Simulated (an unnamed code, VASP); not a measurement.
# TePb: VASP beside the unnamed code

Contents of INCAR:

```
PREC = Accurate
ENCUT = 520
EDIFF = 1E-6
ISMEAR = 0
SIGMA = 0.01
LREAL = False
LASPH = True
NELM = 80
ALGO = Normal
ISIF = 2
LWAVE = False
LCHARG = False
GGA = PE
NBANDS = 28
```

KPOINTS

```
Automatic mesh
0
Gamma
  6 6 4
```

File POSCAR:

```
TePb
1.0
    5.4171419496      0.0000000000      0.0000000000
   -2.7085709748      4.6913825442      0.0000000000
    0.0000000000      0.0000000000      6.4853742818
Pb Te
2 2
Direct
    0.3333333333      0.6666666667     -0.0620514360
    0.6666666667      0.3333333333      0.4379485640
    0.3333333333      0.6666666667      0.4370514360
    0.6666666667      0.3333333333      0.9370514360
```

Input for the unnamed code:

```yaml
crystal:
  lattice:
    - [5.4171419496, 0.0, 0.0]
    - [-2.7085709748, 4.6913825442, 0.0]
    - [0.0, 0.0, 6.4853742818]
  atoms:
    - { symbol: Pb, position: [0.3333333333, 0.6666666667, -0.062051436] }
    - { symbol: Pb, position: [0.6666666667, 0.3333333333, 0.437948564] }
    - { symbol: Te, position: [0.3333333333, 0.6666666667, 0.437051436] }
    - { symbol: Te, position: [0.6666666667, 0.3333333333, 0.937051436] }
kpoints:
  mp_grid: { grid: [6, 6, 4] }
hamiltonian:
  xc: pbe
scf:
  occupations: { method: fixed }
  n_extra_bands: 5
output:
  forces: true
  stress: true
  eigenvalues: true
```

Alike in both runs: task single point; functional PBE; k mesh 6 × 6 × 4; no spin polarisation.

```csv
,VASP,unnamed code
version,VASP 6.6.1,unnamed code
potentials or method,"VASP PAW PBE potentials, release 64 (Pb_d, Te)","plane waves, PAW"
plane-wave cutoff (eV),520,420
occupations,"gaussian, width 0.01 eV",fixed
valence electrons in the cell,40,60
```

VASP gave:

```
gap on the k mesh at the Fermi level (eV)                     : 1.06
pressure (GPa)                                                : 2.0
traceless stress, the component that is largest in VASP (GPa) : 0.07
```

**Question.** Estimate the unnamed code's values.

**Answer.** gap on the k mesh at the Fermi level (eV): 1.06; pressure (GPa): 2.1; traceless stress, the component that is largest in VASP (GPa): 0.07.

VASP's potentials hold 40 valence electrons a cell and the unnamed code's 60, so a difference there can come from the potentials and not from the codes.

Spin-orbit coupling is off throughout.

How long it took:

|  | VASP | unnamed code |
| --- | --- | --- |
| wall time | not given | 4.8 s |
| run on | 1 core | 2 threads |
| processor | Intel Xeon Platinum 8488C (Sapphire Rapids) | Arm Neoverse V1 |
| launch command | `mpirun -np 1 vasp_std > vasp.out` | `dft run input.yaml --threads 2 --pin off --max-ram 2764MiB --backend cpu --events-out ev --progress --plain --runs-dir out` |

Each run was timed once on a host shared with other jobs, which can slow it. A time includes anything else that the run computed. The unnamed code was a development build.
